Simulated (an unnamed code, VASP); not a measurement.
**LiF in VASP and in the unnamed code**

```xyz
2
Lattice="2.6952 0.0000 0.0000 0.0000 2.6952 0.0000 0.0000 0.0000 4.4635" Properties=species:S:1:pos:R:3 pbc="T T T"
Li    0.0000    0.0000    0.0000
F     1.3476    1.3476    0.0000
```

Alike in both runs: task relaxation of cell and atoms; functional PBE; k mesh 8 × 8 × 6; occupations gaussian, width 0.02 eV; no spin polarisation.

|  | VASP | unnamed code |
| --- | --- | --- |
| version | VASP 6.6.1 | unnamed code |
| potentials or method | VASP PAW PBE potentials, release 64 (Li_sv, F_h) | scalar-relativistic, plane waves, PAW |
| plane-wave cutoff (eV) | 1350 | 420 |
| valence electrons in the cell | 10 | 10 |

```tsv
	VASP	unnamed code	unnamed code less VASP
gap on the k mesh at the Fermi level, each at its own relaxed structure (eV)	5.89	5.77	-0.113
relaxed volume (Å³/atom)	14.70	16.21	+1.510
relaxed length of the cell vector where the two differ most in proportion (Å)	4.064	4.463	+0.3990
```

One of these differences is far larger than is usual between the two programs; its cause wasn't traced.

Cost of the runs:

- unnamed code: 3 s of wall time on 1 thread of an Arm Neoverse V1, started by `dft run input.yaml --threads 1 --pin off --max-ram 2048MiB --backend cpu --events-out ev --progress --plain --runs-dir out`.

Each run was timed once on a shared host, so it is rough. The unnamed code's time covers its whole relaxation, of 2 steps. The unnamed code was a development build.
